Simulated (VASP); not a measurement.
# CaF2 (Fm-3m) in VASP: further runs

CaF2 is run at these levels: PBE; tasks: single point, relaxation of volume and atoms at fixed shape.

Program: VASP 6.6.1. These are calculated values, not measurements. Logs are shortened: lines on timing, memory, paths and dates and some standing lists are left out, and cuts for length are marked.

## (1) The cell of the first run

Symmetry: Fm-3m, No. 225, cubic system. The conventional cell has a = 5.510 Å, b = 5.510 Å, c = 5.510 Å, α = 90.00°, β = 90.00°, γ = 90.00°. Ca (site symmetry m-3m) has 8 F at 2.39 Å within 3.2 Å. Within 3.2 Å of F (site symmetry -43m) lie 4 Ca at 2.39 Å and 6 F at 2.76 Å.

## (2) Single point, PBE

Contents of INCAR:

```
PREC = Accurate ; ENCUT = 600
EDIFF = 1E-6 ; ISMEAR = 1
SIGMA = 0.1 ; LREAL = False
LASPH = True ; NELM = 120
ALGO = Normal ; ISIF = 2
LWAVE = False ; LCHARG = False
GGA = PE ; NBANDS = 19
GGA_COMPAT = False
```

Contents of KPOINTS:

```
Automatic mesh
0
Gamma
  6 6 6
```

Contents of POSCAR:

```
CaF2
1.0
    0.0000000000      2.7551991755      2.7551991755
    2.7551991755      0.0000000000      2.7551991755
    2.7551991755      2.7551991755      0.0000000000
Ca F
1 2
Direct
    0.0000000000      0.0000000000      0.0000000000
    0.2500000000      0.2500000000      0.2500000000
    0.7500000000      0.7500000000      0.7500000000
```

Potentials or basis: VASP PAW PBE potentials, release 64 (Ca_sv, F).

Run with:

```console
$ cat potpaw_PBE.64/Ca_sv/POTCAR potpaw_PBE.64/F/POTCAR > POTCAR
$ mpirun -np 1 vasp_std > vasp.out
```

OUTCAR:

```text
PREC = Accurate
   ENCUT = 600
   EDIFF = 1E-6
   ISMEAR = 1
   LREAL = False
   LASPH = True
   NELM = 120
   ISIF = 2
   GGA = PE

 ion  position               nearest neighbor table
   1  0.000  0.000  0.000-   2 2.39   3 2.39   3 2.39   3 2.39   3 2.39   2 2.39   2 2.39   2 2.39

   2  0.250  0.250  0.250-   1 2.39   1 2.39   1 2.39   1 2.39
   3  0.750  0.750  0.750-   1 2.39   1 2.39   1 2.39   1 2.39

  LATTYP: Found a face centered cubic cell.
 ALAT       =     5.5103983510

  Lattice vectors:

 A1 = (   0.0000000000,   2.7551991755,   2.7551991755)
 A2 = (   2.7551991755,   0.0000000000,   2.7551991755)
 A3 = (   2.7551991755,   2.7551991755,   0.0000000000)

Analysis of symmetry for initial positions (statically):
=====================================================================
 Subroutine PRICEL returns:
 Original cell was already a primitive cell.

 Routine SETGRP: Setting up the symmetry group for a
 face centered cubic supercell.

 Subroutine GETGRP returns: Found 48 space group operations
 (whereof 48 operations were pure point group operations)
 out of a pool of 48 trial point group operations.

The static configuration has the point symmetry O_h .

Analysis of symmetry for dynamics (positions and initial velocities):
=====================================================================
 Subroutine PRICEL returns:
 Original cell was already a primitive cell.

 Routine SETGRP: Setting up the symmetry group for a
 face centered cubic supercell.

 Subroutine GETGRP returns: Found 48 space group operations
 (whereof 48 operations were pure point group operations)
 out of a pool of 48 trial point group operations.

The dynamic configuration has the point symmetry O_h .

 Subroutine INISYM returns: Found 48 space group operations
 (whereof 48 operations are pure point group operations),
 and found     1 'primitive' translations

----------------------------------------------------------------------------------------

                                     Primitive cell

  volume of cell :      41.8301

  direct lattice vectors                    reciprocal lattice vectors
     0.000000000  2.755199176  2.755199176    -0.181475083  0.181475083  0.181475083
     2.755199176  0.000000000  2.755199176     0.181475083 -0.181475083  0.181475083
     2.755199176  2.755199176  0.000000000     0.181475083  0.181475083 -0.181475083

  length of vectors
     3.896440041  3.896440041  3.896440041     0.314324065  0.314324065  0.314324065

  position of ions in fractional coordinates (direct lattice)
     0.000000000  0.000000000  0.000000000
     0.250000000  0.250000000  0.250000000
     0.750000000  0.750000000  0.750000000

  ion indices of the primitive-cell ions
   primitive index   ion index
                 1           1
                 2           2
                 3           3

----------------------------------------------------------------------------------------

 KPOINTS: Automatic mesh

Automatic generation of k-mesh.
 Grid dimensions read from file:
 generate k-points for:    6    6    6

 Generating k-lattice:

  Cartesian coordinates                     Fractional coordinates (reciprocal lattice)
    -0.030245847  0.030245847  0.030245847     0.166666667  0.000000000  0.000000000
     0.030245847 -0.030245847  0.030245847     0.000000000  0.166666667  0.000000000
     0.030245847  0.030245847 -0.030245847     0.000000000  0.000000000  0.166666667

  Length of vectors
     0.052387344  0.052387344  0.052387344

  Shift w.r.t. Gamma in fractional coordinates (k-lattice)
     0.000000000  0.000000000  0.000000000

 Subroutine IBZKPT returns following result:
 ===========================================

 Found     16 irreducible k-points:

 Following reciprocal coordinates:
            Coordinates               Weight
  0.000000  0.000000  0.000000      1.000000
  0.166667  0.000000  0.000000      8.000000
  0.333333  0.000000  0.000000      8.000000
  0.500000  0.000000  0.000000      4.000000
  0.166667  0.166667  0.000000      6.000000
  0.333333  0.166667  0.000000     24.000000
[... 8 lines left out ...]
 -0.333333  0.333333  0.166667     24.000000
 -0.333333  0.500000  0.166667     12.000000
   k-points           NKPTS =     16   k-points in BZ     NKDIM =     16   number of bands    NBANDS=     19
   number of dos      NEDOS =    301   number of ions     NIONS =      3
   total plane-waves  NPLWV =  32768
   dimension x,y,z NGX =    32 NGY =   32 NGZ =   32
   dimension x,y,z NGXF=    64 NGYF=   64 NGZF=   64
   ions per type =               1   2
   NGX,Y,Z   is equivalent  to a cutoff of  13.65, 13.65, 13.65 a.u.
   NGXF,Y,Z  is equivalent  to a cutoff of  27.31, 27.31, 27.31 a.u.
 SYSTEM =  unknown system
   PREC   = accura    normal or accurate (medium, high low for compatibility)
   ISTART =      0    job   : 0-new  1-cont  2-samecut
   ICHARG =      2    charge: 1-file 2-atom 10-const
   ISPIN  =      1    spin polarized calculation?
   LNONCOLLINEAR =      F non collinear calculations
   LSORBIT =      F    spin-orbit coupling
   LASPH  =      T    aspherical Exc in radial PAW
   ENCUT  =  600.0 eV  44.10 Ry    6.64 a.u.   7.78  7.78  7.78*2*pi/ulx,y,z
   NELM   =    120;   NELMIN=  2; NELMDL= -5     # of ELM steps
   EDIFF  = 0.1E-05   stopping-criterion for ELM
   LREAL  =      F    real-space projection
   EDIFFG = 0.1E-04   stopping-criterion for IOM
   NSW    =      0    number of steps for IOM
   IBRION =     -1    ionic relax: 0-MD 1-quasi-New 2-CG
   NFREE  =      0    steps in history (QN), initial steepest desc. (CG)
   ISIF   =      2    stress and relaxation
   ISYM   =      2    0-nonsym 1-usesym 2-fastsym
   POTIM  = 0.5000    time-step for ionic-motion
   TEBEG  =    0.0;   TEEND  =   0.0 temperature during run
   PSTRESS=    0.0 pullay stress
   NELECT =      24.0000    total number of electrons
   NUPDOWN=      -1.0000    fix difference up-down
   EMIN   =  10.00;   EMAX   =-10.00  energy-range for DOS
   EFERMI =   0.00;   METHOD = LEGACY
   ISMEAR =     1;   SIGMA  =   0.10  broadening in eV -4-tet -1-fermi 0-gaus
   EFERMI_NEDOS =   21; number of points for ismear=-14 and -15
   IALGO  =     38    algorithm
   IMIX   =      4    mixing-type and parameters
     AMIX     =   0.40;   BMIX     =  1.00
     AMIX_MAG =   1.60;   BMIX_MAG =  1.00
  volume/ion in A,a.u.               =      13.94        94.09
  Fermi-wavevector in a.u.,A,eV,Ry     =   1.360345  2.570678 25.178088  1.850537
  Thomas-Fermi vector in A             =   2.487015
   LORBIT       =      0    0 simple, 1 ext, 2 COOP (PROOUT), +10 PAW based schemes
   GGA     = PE    functional components
   LHFCALC =     F    Hartree Fock is set to
   AEXX    =    0.0000 exact exchange contribution
   IVDW    =     0    specifies the selected vdW correction
   LEPSILON=     F    determine dielectric tensor
   LRPA    =     F    only Hartree local field effects (RPA)
 non-spin polarized calculation
 Methfessel and Paxton  Order N= 1 SIGMA  =   0.10
  energy-cutoff  :      600.00
  volume of cell :       41.83
 maximum number of plane-waves:      1411
   NGX = 15   NGY = 15   NGZ = 15

 number of electron      24.0000002 magnetization

 Free energy of the ion-electron system (eV)
  ---------------------------------------------------
  ext. energy  EPLUGINS =         0.00000000
  ---------------------------------------------------
  free energy    TOTEN  =       -17.34438648 eV

  energy without entropy =      -17.34518027  energy(sigma->0) =      -17.34465107

 E-fermi :  -1.0676     XC(G=0):  -9.5007

 val. band max:       -1.1107772252   @ k =   0.5000   0.5000   0.0000
 cond. band min:       6.0140642483   @ k =   0.0000   0.0000   0.0000
 fundamental gap:      7.1248414735
 Fermi energy:        -1.0676422236

 k-point     1 :       0.0000    0.0000    0.0000
  band No.  band energies     occupation
      1     -37.2632      2.00000
      2     -20.9813      2.00000
      3     -20.2497      2.00000
      4     -18.2021      2.00000
      5     -18.2021      2.00000
      6     -18.2021      2.00000
[... 11 lines left out ...]
     18       9.9092      0.00000
     19      15.6181      0.00000

 k-point     2 :       0.1667    0.0000    0.0000
  band No.  band energies     occupation
      1     -37.2560      2.00000
      2     -21.0411      2.00000
      3     -20.3172      2.00000
      4     -18.2115      2.00000
      5     -18.2115      2.00000
      6     -18.0891      2.00000
[... 11 lines left out ...]
     18       9.8461      0.00000
     19      14.4756      0.00000

 k-point     3 :       0.3333    0.0000    0.0000
  band No.  band energies     occupation
      1     -37.2416      2.00000
      2     -21.1023      2.00000
      3     -20.5146      2.00000
      4     -18.2300      2.00000
      5     -18.2300      2.00000
      6     -17.8527      2.00000
[... 11 lines left out ...]
     18       9.7197      0.00000
     19      12.8763      0.00000

 k-point     4 :       0.5000    0.0000    0.0000
  band No.  band energies     occupation
      1     -37.2344      2.00000
      2     -21.0963      2.00000
      3     -20.6491      2.00000
      4     -18.2392      2.00000
      5     -18.2392      2.00000
      6     -17.7321      2.00000
[... 231 lines left out ...]
     18      10.6483      0.00000
     19      13.8982      0.00000

 k-point    15 :      -0.3333    0.3333    0.1667
  band No.  band energies     occupation
      1     -37.2273      2.00000
      2     -20.9974      2.00000
      3     -20.8909      2.00000
      4     -18.2769      2.00000
      5     -17.9647      2.00000
      6     -17.8485      2.00000
[... 11 lines left out ...]
     18      11.9548      0.00000
     19      13.1389      0.00000

 k-point    16 :      -0.3333    0.5000    0.1667
  band No.  band energies     occupation
      1     -37.2249      2.00000
      2     -21.1364      2.00000
      3     -20.7649      2.00000
      4     -18.2960      2.00000
      5     -18.0704      2.00000
      6     -17.7179      2.00000
[... 11 lines left out ...]
     18      13.1882      0.00000
     19      13.2087      0.00000

------------------------ aborting loop because EDIFF is reached ----------------------------------------

  FORCE on cell =-STRESS in cart. coord.  units (eV):
  Direction    XX          YY          ZZ          XY          YZ          ZX
  --------------------------------------------------------------------------------------
  -------------------------------------------------------------------------------------
  Total        0.0535163      0.0535163      0.0535163      0.0000000     -0.0000000      0.0000000
  in kB        2.0497831      2.0497831      2.0497831      0.0000000     -0.0000000      0.0000000
  external PRESSURE =       2.0497831 kB  Pullay stress =       0.0000000 kB

 VOLUME and BASIS-vectors are now :
 -----------------------------------------------------------------------------
  energy-cutoff  :      600.00
  volume of cell :       41.83
      direct lattice vectors                 reciprocal lattice vectors
     0.000000000  2.755199176  2.755199176    -0.181475083  0.181475083  0.181475083
     2.755199176  0.000000000  2.755199176     0.181475083 -0.181475083  0.181475083
     2.755199176  2.755199176  0.000000000     0.181475083  0.181475083 -0.181475083

 POSITION                                       TOTAL-FORCE (eV/Angst)
 -----------------------------------------------------------------------------------
      0.00000      0.00000      0.00000        -0.000000     -0.000000     -0.000000
      1.37760      1.37760      1.37760        -0.000000     -0.000000     -0.000000
      4.13280      4.13280      4.13280         0.000000      0.000000      0.000000
 -----------------------------------------------------------------------------------
    total drift:                                0.000000     -0.000000      0.000000

  FREE ENERGIE OF THE ION-ELECTRON SYSTEM (eV)
  ---------------------------------------------------
  free  energy   TOTEN  =       -17.3443864756 eV

  energy  without entropy=      -17.3451802732  energy(sigma->0) =      -17.34465107
```

Wall time 14 s (1 thread of Intel Xeon Platinum 8375C at 2.90GHz (Ice Lake), shared host); peak memory 0.17 GiB.

Results:

```yaml
Free_energy: -17.3444 eV
Pressure: 0.2 GPa
Band_gap_on_the_k_mesh: 7.12 eV (least direct gap 7.38 eV)
```

## (3) Relaxation of volume and atoms at fixed shape, PBE

This run uses another cell than the first one, of 13.58 Å³/atom.

Contents of INCAR:

```
ALGO = Normal ; EDIFF = 1E-7
EDIFFG = -0.01 ; ENCUT = 600
GGA = PE ; GGA_COMPAT = F
IBRION = 2 ; ISIF = 8
ISMEAR = 1 ; LASPH = T
LCHARG = F ; LREAL = F
LWAVE = F ; NELM = 120
NELMIN = 4 ; NSW = 60
PREC = Accurate ; SIGMA = 0.1
```

Contents of KPOINTS:

```
k-points
0
Gamma
  6 6 6
```

Contents of POSCAR:

```
CaF2
1.0
    0.0000000000      2.7310000000      2.7310000000
    2.7310000000      0.0000000000      2.7310000000
    2.7310000000      2.7310000000      0.0000000000
Ca F
1 2
Direct
    0.0000000000      0.0000000000      0.0000000000
    0.2500000000      0.2500000000      0.2500000000
    0.7500000000      0.7500000000      0.7500000000
```

Potentials or basis: VASP PAW PBE potentials, release 64 (Ca_sv, F).

Run with:

```console
$ cat potpaw_PBE.64/Ca_sv/POTCAR potpaw_PBE.64/F/POTCAR > POTCAR
$ mpirun -np 1 vasp_std > vasp.out
```

OUTCAR:

```text
EDIFF = 1E-7
   EDIFFG = -0.01
   ENCUT = 600
   GGA = PE
   IBRION = 2
   ISIF = 8
   ISMEAR = 1
   LASPH = T
   LREAL = F
   NELM = 120
   NELMIN = 4
   NSW = 60
   PREC = Accurate

 ion  position               nearest neighbor table
   1  0.000  0.000  0.000-   3 2.37   3 2.37   3 2.37   2 2.37   3 2.37   2 2.37   2 2.37   2 2.37

   2  0.250  0.250  0.250-   1 2.37   1 2.37   1 2.37   1 2.37
   3  0.750  0.750  0.750-   1 2.37   1 2.37   1 2.37   1 2.37

  LATTYP: Found a face centered cubic cell.
[... 536 lines left out ...]
  FORCE on cell =-STRESS in cart. coord.  units (eV):
  Direction    XX          YY          ZZ          XY          YZ          ZX
  --------------------------------------------------------------------------------------
  -------------------------------------------------------------------------------------
  Total       -0.0053317     -0.0053317     -0.0053317      0.0000000     -0.0000000      0.0000000
  in kB       -0.2037611     -0.2037611     -0.2037611      0.0000000     -0.0000000      0.0000000
  external PRESSURE =      -0.2037611 kB  Pullay stress =       0.0000000 kB

 VOLUME and BASIS-vectors are now :
 -----------------------------------------------------------------------------
  energy-cutoff  :      600.00
  volume of cell :       41.92
      direct lattice vectors                 reciprocal lattice vectors
     0.000000000  2.757246084  2.757246084    -0.181340361  0.181340361  0.181340361
     2.757246084  0.000000000  2.757246084     0.181340361 -0.181340361  0.181340361
     2.757246084  2.757246084  0.000000000     0.181340361  0.181340361 -0.181340361

 POSITION                                       TOTAL-FORCE (eV/Angst)
 -----------------------------------------------------------------------------------
      2.75725      2.75725      0.00000        -0.000000     -0.000000     -0.000000
      1.37862      1.37862      1.37862        -0.000000     -0.000000     -0.000000
      4.13587      4.13587      4.13587         0.000000      0.000000      0.000000
 -----------------------------------------------------------------------------------
    total drift:                                0.000000     -0.000000      0.000000

  FREE ENERGIE OF THE ION-ELECTRON SYSTEM (eV)
  ---------------------------------------------------
  free  energy   TOTEN  =       -17.3416793490 eV

  energy  without entropy=      -17.3424780030  energy(sigma->0) =      -17.34194557

 reached required accuracy - stopping structural energy minimisation
```

OSZICAR:

```text
N       E                     dE             d eps       ncg     rms          rms(c)
DAV:   1     0.242418939432E+03    0.24242E+03   -0.15163E+04   512   0.171E+03
DAV:   2    -0.782925361373E+01   -0.25025E+03   -0.24713E+03   648   0.414E+02
DAV:   3    -0.182630884310E+02   -0.10434E+02   -0.10425E+02   640   0.959E+01
[... 19 lines left out ...]
DAV:   6    -0.173416874799E+02   -0.34976E-03   -0.67202E-04   888   0.224E-01    0.205E-02
DAV:   7    -0.173416810076E+02    0.64723E-05   -0.15549E-05   712   0.464E-02    0.705E-03
DAV:   8    -0.173416789798E+02    0.20278E-05   -0.27354E-06   784   0.194E-02    0.164E-03
DAV:   9    -0.173416792656E+02   -0.28583E-06   -0.10614E-07   456   0.371E-03    0.787E-04
DAV:  10    -0.173416793490E+02   -0.83388E-07   -0.20747E-08   256   0.156E-03
   2 F= -.17341679E+02 E0= -.17341946E+02  d E =-.838349E-02
```

CONTCAR:

```text
CaF2
   1.00000000000000
     0.0000000000000000    2.7572460837952897    2.7572460837952897
     2.7572460837952897    0.0000000000000000    2.7572460837952897
     2.7572460837952897    2.7572460837952897    0.0000000000000000
  Ca              F
     1     2
Direct
     0.0000000000000000    0.0000000000000000    1.0000000000000000
     0.2500000000000000    0.2500000000000000    0.2500000000000000
     0.7500000000000000    0.7500000000000000    0.7500000000000000

  0.00000000E+00  0.00000000E+00  0.00000000E+00
  0.00000000E+00  0.00000000E+00  0.00000000E+00
  0.00000000E+00  0.00000000E+00  0.00000000E+00
```

Wall time 22 s (1 thread of Intel Xeon Platinum 8375C at 2.90GHz (Ice Lake), shared host); peak memory 0.19 GiB.

Results:

| Quantity | Value |
| --- | --- |
| Free energy | -17.3417 eV |
| Relaxed volume | 13.97 Å³/atom |
| Relaxed cell | a = 3.899 Å, b = 3.899 Å, c = 3.899 Å, α = 60.00°, β = 60.00°, γ = 60.00° |
| Space group after relaxing (to 0.1 Å) | Fm-3m (No. 225) |
| Energy gained by relaxing | 2.8 meV/atom |
| Ionic steps | 2 |
| Pressure after relaxing | 0.0 GPa |
| Band gap on the k mesh | 7.11 eV (least direct gap 7.36 eV) |

The path:
```
step  energy change (eV)  largest force (eV/Å)  pressure (GPa)  volume (Å³)
   1              0.0000                0.0000            2.35        40.74
   2             -0.0084                0.0000           -0.02        41.92
```

Final structure:
```cif
data_structure
_symmetry_space_group_name_H-M 'P 1'
_symmetry_Int_Tables_number 1
_cell_length_a 3.8993
_cell_length_b 3.8993
_cell_length_c 3.8993
_cell_angle_alpha 60.000
_cell_angle_beta 60.000
_cell_angle_gamma 60.000
_cell_volume 41.92
loop_
_atom_site_label
_atom_site_type_symbol
_atom_site_fract_x
_atom_site_fract_y
_atom_site_fract_z
_atom_site_occupancy
Ca1 Ca 0.00000 0.00000 0.00000 1
F1 F 0.25000 0.25000 0.25000 1
F2 F 0.75000 0.75000 0.75000 1
```

Levels at points of the mesh, in eV from the valence-band top:
```tsv
k point	band 8	band 9	band 10	band 11	band 12	band 13	band 14	band 15	band 16
(0.00, 0.00, 0.00)	-2.02	-2.02	-0.25	-0.25	-0.25	7.11	9.05	9.05	11.00
(0.50, 0.00, 0.00)	-1.44	-1.26	-1.20	-0.82	-0.82	9.25	9.25	9.56	10.59
(0.50, 0.50, 0.00)	-1.60	-1.60	-0.35	-0.35	0.00	8.04	9.35	9.93	10.67
```
